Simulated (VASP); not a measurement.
# MgO (Fm-3m) in VASP: single point with PBE

Aim: the single point of MgO with PBE.

All numbers are computed with VASP 6.6.1; they aren't measurements. Logs are shortened: lines on timing, memory, paths and dates and some standing lists are left out, and cuts for length are marked.

## (1) The cell of the first run

It takes space group Fm-3m (No. 225, cubic). Conventional cell: a = 4.276 Å, b = 4.276 Å, c = 4.276 Å, α = 90.00°, β = 90.00°, γ = 90.00°. Mg (site symmetry m-3m) has 6 O at 2.14 Å within 2.8 Å. O (site symmetry m-3m) has 6 Mg at 2.14 Å within 2.8 Å.

## (2) Single point, PBE

INCAR reads:

```
SYSTEM = MgO
PREC     = Accurate       ! precision mode
ENCUT    = 840            ! plane-wave cutoff, eV
EDIFF    = 1E-6           ! SCF threshold, eV
ISMEAR   = 0              ! smearing method
SIGMA    = 0.03           ! smearing width, eV
LREAL    = .False.        ! projectors in reciprocal space
LASPH    = .True.         ! aspherical terms in the spheres
NELM     = 120            ! most SCF steps
ALGO     = Normal         ! electronic algorithm
ISIF     = 2              ! what is computed and relaxed
LWAVE    = .False.        ! write WAVECAR
LCHARG   = .False.        ! write CHGCAR
GGA      = PE             ! functional
NBANDS   = 15             ! bands
GGA_COMPAT= .False.
```

KPOINTS reads:

```
Automatic mesh
0
Gamma
  5 5 5
  0 0 0
```

POSCAR reads:

```
MgO
1.0
    0.0000000000      2.1380000000      2.1380000000
    2.1380000000      0.0000000000      2.1380000000
    2.1380000000      2.1380000000      0.0000000000
Mg O
1 1
Direct
    0.0000000000      0.0000000000      0.0000000000
    0.5000000000      0.5000000000      0.5000000000
```

Potentials or basis: VASP PAW PBE potentials, release 64 (Mg_sv, O).

On the command line:

```bash
$ cat potpaw_PBE.64/Mg_sv/POTCAR potpaw_PBE.64/O/POTCAR > POTCAR
$ mpirun -np 1 vasp_std > vasp.out
```

OUTCAR:

```text
SYSTEM = MgO
   PREC = Accurate
   ENCUT = 840
   EDIFF = 1E-6
   ISMEAR = 0
   LREAL = .False.
   LASPH = .True.
   NELM = 120
   ISIF = 2
   GGA = PE

 ion  position               nearest neighbor table
   1  0.000  0.000  0.000-
   2  0.500  0.500  0.500-

  LATTYP: Found a face centered cubic cell.
 ALAT       =     4.2760000000

  Lattice vectors:

 A1 = (   0.0000000000,   2.1380000000,   2.1380000000)
 A2 = (   2.1380000000,   0.0000000000,   2.1380000000)
 A3 = (   2.1380000000,   2.1380000000,   0.0000000000)

Analysis of symmetry for initial positions (statically):
=====================================================================
 Subroutine PRICEL returns:
 Original cell was already a primitive cell.

 Routine SETGRP: Setting up the symmetry group for a
 face centered cubic supercell.

 Subroutine GETGRP returns: Found 48 space group operations
 (whereof 48 operations were pure point group operations)
 out of a pool of 48 trial point group operations.

The static configuration has the point symmetry O_h .

Analysis of symmetry for dynamics (positions and initial velocities):
=====================================================================
 Subroutine PRICEL returns:
 Original cell was already a primitive cell.

 Routine SETGRP: Setting up the symmetry group for a
 face centered cubic supercell.

 Subroutine GETGRP returns: Found 48 space group operations
 (whereof 48 operations were pure point group operations)
 out of a pool of 48 trial point group operations.

The dynamic configuration has the point symmetry O_h .

 Subroutine INISYM returns: Found 48 space group operations
 (whereof 48 operations are pure point group operations),
 and found     1 'primitive' translations

----------------------------------------------------------------------------------------

                                     Primitive cell

  volume of cell :      19.5458

  direct lattice vectors                    reciprocal lattice vectors
     0.000000000  2.138000000  2.138000000    -0.233863424  0.233863424  0.233863424
     2.138000000  0.000000000  2.138000000     0.233863424 -0.233863424  0.233863424
     2.138000000  2.138000000  0.000000000     0.233863424  0.233863424 -0.233863424

  length of vectors
     3.023588596  3.023588596  3.023588596     0.405063332  0.405063332  0.405063332

  position of ions in fractional coordinates (direct lattice)
     0.000000000  0.000000000  0.000000000
     0.500000000  0.500000000  0.500000000

  ion indices of the primitive-cell ions
   primitive index   ion index
                 1           1
                 2           2

----------------------------------------------------------------------------------------

 KPOINTS: Automatic mesh

Automatic generation of k-mesh.
 Grid dimensions read from file:
 generate k-points for:    5    5    5

 Generating k-lattice:

  Cartesian coordinates                     Fractional coordinates (reciprocal lattice)
    -0.046772685  0.046772685  0.046772685     0.200000000  0.000000000  0.000000000
     0.046772685 -0.046772685  0.046772685     0.000000000  0.200000000  0.000000000
     0.046772685  0.046772685 -0.046772685     0.000000000  0.000000000  0.200000000

  Length of vectors
     0.081012666  0.081012666  0.081012666

  Shift w.r.t. Gamma in fractional coordinates (k-lattice)
     0.000000000  0.000000000  0.000000000

 Subroutine IBZKPT returns following result:
 ===========================================

 Found     10 irreducible k-points:

 Following reciprocal coordinates:
            Coordinates               Weight
  0.000000  0.000000  0.000000      1.000000
  0.200000  0.000000  0.000000      8.000000
  0.400000  0.000000  0.000000      8.000000
  0.200000  0.200000  0.000000      6.000000
  0.400000  0.200000  0.000000     24.000000
 -0.400000  0.200000  0.000000     24.000000
 -0.200000  0.200000  0.000000     12.000000
  0.400000  0.400000  0.000000      6.000000
 -0.400000  0.400000  0.000000     12.000000
 -0.400000  0.400000  0.200000     24.000000
   k-points           NKPTS =     10   k-points in BZ     NKDIM =     10   number of bands    NBANDS=     15
   number of dos      NEDOS =    301   number of ions     NIONS =      2
   total plane-waves  NPLWV =  27000
   dimension x,y,z NGX =    30 NGY =   30 NGZ =   30
   dimension x,y,z NGXF=    60 NGYF=   60 NGZF=   60
   ions per type =               1   1
   NGX,Y,Z   is equivalent  to a cutoff of  16.49, 16.49, 16.49 a.u.
   NGXF,Y,Z  is equivalent  to a cutoff of  32.99, 32.99, 32.99 a.u.
 SYSTEM =  MgO
   PREC   = accura    normal or accurate (medium, high low for compatibility)
   ISTART =      0    job   : 0-new  1-cont  2-samecut
   ICHARG =      2    charge: 1-file 2-atom 10-const
   ISPIN  =      1    spin polarized calculation?
   LNONCOLLINEAR =      F non collinear calculations
   LSORBIT =      F    spin-orbit coupling
   LASPH  =      T    aspherical Exc in radial PAW
   ENCUT  =  840.0 eV  61.74 Ry    7.86 a.u.   7.15  7.15  7.15*2*pi/ulx,y,z
   NELM   =    120;   NELMIN=  2; NELMDL= -5     # of ELM steps
   EDIFF  = 0.1E-05   stopping-criterion for ELM
   LREAL  =      F    real-space projection
   EDIFFG = 0.1E-04   stopping-criterion for IOM
   NSW    =      0    number of steps for IOM
   IBRION =     -1    ionic relax: 0-MD 1-quasi-New 2-CG
   NFREE  =      0    steps in history (QN), initial steepest desc. (CG)
   ISIF   =      2    stress and relaxation
   ISYM   =      2    0-nonsym 1-usesym 2-fastsym
   POTIM  = 0.5000    time-step for ionic-motion
   TEBEG  =    0.0;   TEEND  =   0.0 temperature during run
   PSTRESS=    0.0 pullay stress
   NELECT =      16.0000    total number of electrons
   NUPDOWN=      -1.0000    fix difference up-down
   EMIN   =  10.00;   EMAX   =-10.00  energy-range for DOS
   EFERMI =   0.00;   METHOD = LEGACY
   ISMEAR =     0;   SIGMA  =   0.03  broadening in eV -4-tet -1-fermi 0-gaus
   EFERMI_NEDOS =   21; number of points for ismear=-14 and -15
   IALGO  =     38    algorithm
   IMIX   =      4    mixing-type and parameters
     AMIX     =   0.40;   BMIX     =  1.00
     AMIX_MAG =   1.60;   BMIX_MAG =  1.00
  volume/ion in A,a.u.               =       9.77        65.95
  Fermi-wavevector in a.u.,A,eV,Ry     =   1.531430  2.893983 31.909439  2.345278
  Thomas-Fermi vector in A             =   2.638776
   LORBIT       =      0    0 simple, 1 ext, 2 COOP (PROOUT), +10 PAW based schemes
   GGA     = PE    functional components
   LHFCALC =     F    Hartree Fock is set to
   AEXX    =    0.0000 exact exchange contribution
   IVDW    =     0    specifies the selected vdW correction
   LEPSILON=     F    determine dielectric tensor
   LRPA    =     F    only Hartree local field effects (RPA)
 non-spin polarized calculation
 Gauss-broadening in eV      SIGMA  =   0.03
  energy-cutoff  :      840.00
  volume of cell :       19.55
 maximum number of plane-waves:      1103
 NGX is ok and might be reduce to    30

 number of electron      15.9999993 magnetization

 Free energy of the ion-electron system (eV)
  ---------------------------------------------------
  ext. energy  EPLUGINS =         0.00000000
  ---------------------------------------------------
  free energy    TOTEN  =       -11.88158988 eV

  energy without entropy =      -11.88158988  energy(sigma->0) =      -11.88158988

 E-fermi :   2.8002     XC(G=0): -11.1650

 val. band max:        2.6018347670   @ k =   0.0000   0.0000   0.0000
 cond. band min:       6.9136783651   @ k =   0.0000   0.0000   0.0000
 fundamental gap:      4.3118435981
 Fermi energy:         2.8001755916

 k-point     1 :       0.0000    0.0000    0.0000
  band No.  band energies     occupation
      1     -69.8305      2.00000
      2     -36.5604      2.00000
      3     -36.5604      2.00000
      4     -36.5604      2.00000
      5     -14.4236      2.00000
      6       2.6018      2.00000
      7       2.6018      2.00000
      8       2.6018      2.00000
      9       6.9137      0.00000
     10      18.1475      0.00000
     11      18.1475      0.00000
     12      18.1475      0.00000
     13      21.9431      0.00000
     14      23.6727      0.00000
     15      23.6727      0.00000

 k-point     2 :       0.2000    0.0000    0.0000
  band No.  band energies     occupation
      1     -69.8282      2.00000
      2     -36.5854      2.00000
      3     -36.5631      2.00000
      4     -36.5631      2.00000
      5     -14.0498      2.00000
      6       0.6849      2.00000
      7       2.3806      2.00000
      8       2.3806      2.00000
      9       8.7456      0.00000
     10      15.3867      0.00000
     11      18.8000      0.00000
     12      18.8000      0.00000
     13      22.1894      0.00000
     14      22.1894      0.00000
     15      24.1912      0.00000

 k-point     3 :       0.4000    0.0000    0.0000
  band No.  band energies     occupation
      1     -69.8245      2.00000
      2     -36.6256      2.00000
      3     -36.5673      2.00000
      4     -36.5673      2.00000
      5     -13.3580      2.00000
      6      -1.4803      2.00000
      7       2.0490      2.00000
      8       2.0490      2.00000
      9      10.1460      0.00000
     10      14.5920      0.00000
     11      18.5924      0.00000
     12      18.5924      0.00000
     13      23.0609      0.00000
     14      23.8452      0.00000
     15      23.8452      0.00000
[... 91 lines left out ...]
 k-point     9 :      -0.4000    0.4000    0.0000
  band No.  band energies     occupation
      1     -69.8218      2.00000
      2     -36.6148      2.00000
      3     -36.5957      2.00000
      4     -36.5809      2.00000
      5     -12.9932      2.00000
      6      -0.9083      2.00000
      7       0.3771      2.00000
      8       1.4529      2.00000
      9      12.2805      0.00000
     10      13.3946      0.00000
     11      14.8894      0.00000
     12      20.2802      0.00000
     13      20.3522      0.00000
     14      28.4027      0.00000
     15      28.4733      0.00000

 k-point    10 :      -0.4000    0.4000    0.2000
  band No.  band energies     occupation
      1     -69.8220      2.00000
      2     -36.6113      2.00000
      3     -36.5947      2.00000
      4     -36.5802      2.00000
      5     -13.0475      2.00000
      6      -0.7211      2.00000
      7       0.3548      2.00000
      8       1.2925      2.00000
      9      13.2409      0.00000
     10      13.5078      0.00000
     11      14.8213      0.00000
     12      18.5407      0.00000
     13      22.5563      0.00000
     14      24.6544      0.00000
     15      29.2789      0.00000

------------------------ aborting loop because EDIFF is reached ----------------------------------------

  FORCE on cell =-STRESS in cart. coord.  units (eV):
  Direction    XX          YY          ZZ          XY          YZ          ZX
  --------------------------------------------------------------------------------------
  -------------------------------------------------------------------------------------
  Total       -0.2731316     -0.2731316     -0.2731316      0.0000000      0.0000000      0.0000000
  in kB      -22.3887282    -22.3887282    -22.3887282      0.0000000      0.0000000      0.0000000
  external PRESSURE =     -22.3887282 kB  Pullay stress =       0.0000000 kB

 VOLUME and BASIS-vectors are now :
 -----------------------------------------------------------------------------
  energy-cutoff  :      840.00
  volume of cell :       19.55
      direct lattice vectors                 reciprocal lattice vectors
     0.000000000  2.138000000  2.138000000    -0.233863424  0.233863424  0.233863424
     2.138000000  0.000000000  2.138000000     0.233863424 -0.233863424  0.233863424
     2.138000000  2.138000000  0.000000000     0.233863424  0.233863424 -0.233863424

 POSITION                                       TOTAL-FORCE (eV/Angst)
 -----------------------------------------------------------------------------------
      0.00000      0.00000      0.00000        -0.000000     -0.000000      0.000000
      2.13800      2.13800      2.13800         0.000000      0.000000     -0.000000
 -----------------------------------------------------------------------------------
    total drift:                                0.000000      0.000000      0.000000

  FREE ENERGIE OF THE ION-ELECTRON SYSTEM (eV)
  ---------------------------------------------------
  free  energy   TOTEN  =       -11.8815898790 eV

  energy  without entropy=      -11.8815898790  energy(sigma->0) =      -11.88158988
```

Wall time 7.3 s (1 thread of Intel Xeon Platinum 8488C (Sapphire Rapids), shared host); peak memory 0.16 GiB.

Results:

* Free energy: -11.8816 eV
* Pressure: -2.2 GPa
* Band gap on the k mesh: 4.31 eV

Levels at points of the mesh, in eV from the valence-band top:
| k point | band 6 | band 7 | band 8 | band 9 | band 10 | band 11 |
| --- | --- | --- | --- | --- | --- | --- |
| (0.00, 0.00, 0.00) | 0.00 | 0.00 | 0.00 | 4.31 | 15.55 | 15.55 |

Caveat: the k points lie up to 0.51 Å⁻¹ apart.
